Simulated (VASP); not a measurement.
A run of VASP 6.6.1:

INCAR

```
SYSTEM = Mg
  PREC = Accurate
  ENCUT = 600
  EDIFF = 1E-7
  ISMEAR = 0
  SIGMA = 0.1
  LREAL = .FALSE.
  LASPH = .TRUE.
  NELM = 100
  ALGO = Fast
  ISIF = 3
  LWAVE = .FALSE.
  LCHARG = .FALSE.
  IBRION = 2
  NSW = 100
  EDIFFG = -0.005
```

Contents of KPOINTS:

```
Automatic mesh
0
G
  18 18 8
  0 0 0
```

The input POSCAR:

```
Mg
1.0
    3.1720232900      0.0000000000      0.0000000000
   -1.5860116400      2.7470527500      0.0000000000
    0.0000000000      0.0000000000      5.1412049000
Mg
2
Direct
    0.3333333300      0.6666666700      0.2500000000
    0.6666666700      0.3333333300      0.7500000000
```

Potentials or basis: VASP PAW LDA potentials, release 64 (Mg).

Command:

```console
$ cat potpaw_LDA.64/Mg/POTCAR > POTCAR
$ mpirun -np 1 vasp_std > vasp.out
```

Hardware: 1 thread of Intel Xeon 8481C, with other jobs on the host.

Task: Estimate the wall time of this run.

Result: Run time: 110 s on 1 thread of Intel Xeon 8481C, on a shared host, peak memory 0.22 GiB. Counts: scf iterations 32, k points 185, ion steps 7.
